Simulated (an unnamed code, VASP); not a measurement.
**CdSiN2 in VASP and in the unnamed code**

Contents of POSCAR:

```
CdSiN2
1.0
    3.0339884445      0.0000000000      0.0000000000
    0.0000000000      3.0339884445      0.0000000000
    0.0000000000      0.0000000000      5.1102333328
Cd N Si
1 2 1
Direct
    0.0000000000      0.0000000000      0.0000000000
    0.0000000000      0.5000000000      0.3197391373
    0.5000000000      0.0000000000      0.6802608627
    0.5000000000      0.5000000000      0.5000000000
```

Contents of INCAR.step1:

```
SYSTEM = CdSiN2
ALGO = Normal ; EDIFF = 1E-5
ENCUT = 520 ; GGA = PE
GGA_COMPAT = .FALSE. ; ISIF = 2
ISMEAR = 0 ; LASPH = .TRUE.
LCHARG = .FALSE. ; LREAL = .FALSE.
LWAVE = .TRUE. ; NBANDS = 25
NELM = 120 ; PREC = Accurate
SIGMA = 0.01
```

Contents of INCAR.step2:

```
SYSTEM = CdSiN2
ALGO = Normal ; EDIFF = 1E-6
ENCUT = 520 ; GGA = PE
GGA_COMPAT = .FALSE. ; HFSCREEN = 0.2079
ISIF = 2 ; ISMEAR = 0
ISTART = 1 ; LASPH = .TRUE.
LCHARG = .FALSE. ; LHFCALC = .TRUE.
LREAL = .FALSE. ; LWAVE = .FALSE.
NBANDS = 25 ; NELM = 120
PREC = Accurate ; PRECFOCK = Normal
SIGMA = 0.01
```

KPOINTS

```
k-points
0
G
  4 4 2
  0 0 0
```

Input for the unnamed code:

```yaml
crystal:
  lattice:
    - [3.0339884445, 0.0, 0.0]
    - [0.0, 3.0339884445, 0.0]
    - [0.0, 0.0, 5.1102333328]
  atoms:
    - { symbol: Cd, position: [0.0, 0.0, 0.0] }
    - { symbol: "N", position: [0.0, 0.5, 0.3197391373] }
    - { symbol: Si, position: [0.5, 0.5, 0.5] }
    - { symbol: "N", position: [0.5, 0.0, 0.6802608627] }
kpoints:
  mp_grid: { grid: [4, 4, 2] }
hamiltonian:
  xc: hse06
scf:
  occupations: { method: fixed }
  n_extra_bands: 5
output:
  forces: true
  stress: true
  eigenvalues: true
```

Alike in both runs: task single point; functional HSE06; k mesh 4 × 4 × 2; no spin polarisation.

|  | VASP | unnamed code |
| --- | --- | --- |
| version | VASP 6.6.1 | unnamed code |
| potentials or method | VASP PAW PBE potentials, release 64 (Cd_sv_GW, N, Si) | plane waves, PAW |
| plane-wave cutoff (eV) | 520 | 420 |
| occupations | gaussian, width 0.01 eV | fixed |
| valence electrons in the cell | 34 | 34 |

```csv
,VASP,unnamed code,unnamed code less VASP
gap on the k mesh at the Fermi level (eV),2.42,2.41,-0.013
rms of the force components (eV/Å),0.017,0.030,+0.0133
```

The unnamed code's warnings: stress exchange threshold loose, stress scf threshold loose.

The k mesh is coarse, so the values compare programs but aren't converged.

Cost of the runs:

- unnamed code: 9.8 s of wall time on 4 threads of an Arm Neoverse N1, started by `dft run input.yaml --threads 4 --pin off --max-ram 3686MiB --backend cpu --events-out ev --progress --plain --runs-dir out`.

Each run was timed once on a shared host, so it is rough. A time includes anything else that the run computed. The unnamed code was a development build.
